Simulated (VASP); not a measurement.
Write the native input for VASP 6.6.1 that does the following.

```
Task                   : single point
Functional             : PBE
Potentials or basis    : VASP PAW PBE potentials, release 64 (Zn)
Cutoff                 : 520 eV
k mesh                 : 18 × 18 × 8
Occupations            : fermi-dirac, width 0.03 eV
Spin                   : no spin polarisation
Dipole correction      : no
Further INCAR settings : ALGO = Normal; EDIFF = 1e-06; NBANDS = 19
```

The structure of Zn lies in POSCAR:

```
Zn
1.0
    2.6287828538      0.0000000000      0.0000000000
   -1.3143914269      2.2765927324      0.0000000000
    0.0000000000      0.0000000000      4.8798445072
Zn
2
Direct
    0.3333333333      0.6666666667      0.2500000000
    0.6666666667      0.3333333333      0.7500000000
```

The input as run:

INCAR

```
SYSTEM = Zn
PREC = Accurate
ENCUT = 520
EDIFF = 1E-6
ISMEAR = -1
SIGMA = 0.03
LREAL = .FALSE.
LASPH = .TRUE.
NELM = 80
ALGO = Normal
ISIF = 2
LWAVE = .FALSE.
LCHARG = .TRUE.
GGA = PE
LELF = .TRUE.
LVHAR = .TRUE.
NBANDS = 19
```

KPOINTS

```
regular mesh
0
G
  18 18 8
  0 0 0
```

Potentials or basis: VASP PAW PBE potentials, release 64 (Zn).

Run with:

```console
$ cat potpaw_PBE.64/Zn/POTCAR > POTCAR
$ mpirun -np 1 vasp_std > vasp.out
```

Results of the run:

The pressure is 3.3 GPa. The band gap on the k mesh is zero (bands 12 and 13 overlap by 4.66 eV).

Caveat: the cell stands under pressure.

Wall time 65 s on 1 thread of Intel(R) Xeon(R) Platinum 8259CL CPU @ 2.50GHz (Skylake/Cascade Lake), with other jobs on the host, peak memory 0.2 GiB.
